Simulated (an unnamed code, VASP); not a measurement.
## One calculation of SiSe3, two programs

INCAR

```
SYSTEM = SiSe3
ALGO     = Normal         ! electronic algorithm
EDIFF    = 1E-7           ! SCF threshold, eV
EDIFFG   = -0.04          ! ionic threshold
ENCUT    = 600            ! plane-wave cutoff, eV
GGA      = PE             ! functional
IBRION   = 2              ! ionic algorithm
ISIF     = 3              ! what is computed and relaxed
ISMEAR   = 0              ! smearing method
LASPH    = .TRUE.         ! aspherical terms in the spheres
LCHARG   = .FALSE.        ! write CHGCAR
LREAL    = .FALSE.        ! projectors in reciprocal space
LWAVE    = .FALSE.        ! write WAVECAR
NELM     = 60             ! most SCF steps
NSW      = 90             ! ionic steps
PREC     = Accurate       ! precision mode
SIGMA    = 0.1            ! smearing width, eV
```

The input KPOINTS:

```
k-points
0
G
  4 4 4
  0 0 0
```

File POSCAR:

```
SiSe3
1.0
   -3.2526911900      4.6000000000      3.2526911900
    3.2526911900     -4.6000000000      3.2526911900
    3.2526911900      4.6000000000     -3.2526911900
Si Se
2 6
Direct
    0.0000000000      0.0000000000      0.0000000000
    0.5000000000      0.0000000000      0.5000000000
    0.1934350600      0.9434350600      0.2500000000
    0.7217175300      0.5000000000      0.7217175300
    0.2782824700      0.0000000000      0.7782824700
    0.8065649400      0.0565649400      0.7500000000
    0.2782824700      0.5000000000      0.2782824700
    0.7217175300      0.0000000000      0.2217175300
```

Input for the unnamed code:

```yaml
crystal:
  lattice:
    - [-3.25269119, 4.6, 3.25269119]
    - [3.25269119, -4.6, 3.25269119]
    - [3.25269119, 4.6, -3.25269119]
  atoms:
    - { symbol: Si, position: [0.0, 0.0, 0.0] }
    - { symbol: Si, position: [0.5, 0.0, 0.5] }
    - { symbol: Se, position: [0.19343506, 0.94343506, 0.25] }
    - { symbol: Se, position: [0.72171753, 0.5, 0.72171753] }
    - { symbol: Se, position: [0.27828247, 0.0, 0.77828247] }
    - { symbol: Se, position: [0.80656494, 0.05656494, 0.75] }
    - { symbol: Se, position: [0.27828247, 0.5, 0.27828247] }
    - { symbol: Se, position: [0.72171753, 0.0, 0.22171753] }
basis:
  ecutwfc: 420
kpoints:
  mp_grid: { grid: [4, 4, 4] }
hamiltonian:
  xc: pbe
scf:
  occupations: { method: gaussian, width: 0.1 }
  lower_state_search: "off"
output:
  forces: true
  stress: true
  eigenvalues: true
relax:
  adjacent_minimum: "off"
  f_tol: 0.04
  max_steps: 70
  cell: { stress_tol: 0.4 }
```

Alike in both runs: task relaxation of cell and atoms; functional PBE; k mesh 4 × 4 × 4; occupations gaussian, width 0.1 eV; no spin polarisation.

|  | VASP | unnamed code |
| --- | --- | --- |
| version | VASP 6.6.1 | unnamed code |
| potentials or method | VASP PAW PBE potentials, release 64 (Si, Se) | scalar-relativistic, plane waves, PAW |
| plane-wave cutoff (eV) | 600 | 420 |
| valence electrons in the cell | 44 | 104 |

```csv
,VASP,unnamed code,unnamed code less VASP
"gap on the k mesh at the Fermi level, each at its own relaxed structure (eV)",none,none,-
relaxed volume (Å³/atom),25.27,24.35,-0.918
relaxed length of the cell vector where the two differ most in proportion (Å),6.683,6.356,-0.3266
```

A gap of «none» marks a metal or a gap that the smearing closes. VASP's potentials hold 44 valence electrons a cell and the unnamed code's 104, so a difference there can come from the potentials and not from the codes.

Run times:

|  | unnamed code | VASP |
| --- | --- | --- |
| wall time | 6.7 min | not given |
| run on | 1 thread | 1 core |
| processor | Intel Xeon at 2.5 GHz (Skylake/Cascade Lake) | Intel Xeon 6975P-C (Granite Rapids) |
| launch command | `dft run input.yaml --threads 1 --pin off --max-ram 2560MiB --backend cpu --events-out ev --progress --plain --runs-dir out` | `mpirun -np 1 vasp_std > vasp.out` |

Each time is that of a single run on a shared host, so it is rough. The unnamed code's time covers its whole relaxation, of 13 steps. The unnamed code was a development build. These times show the scale of the cost.
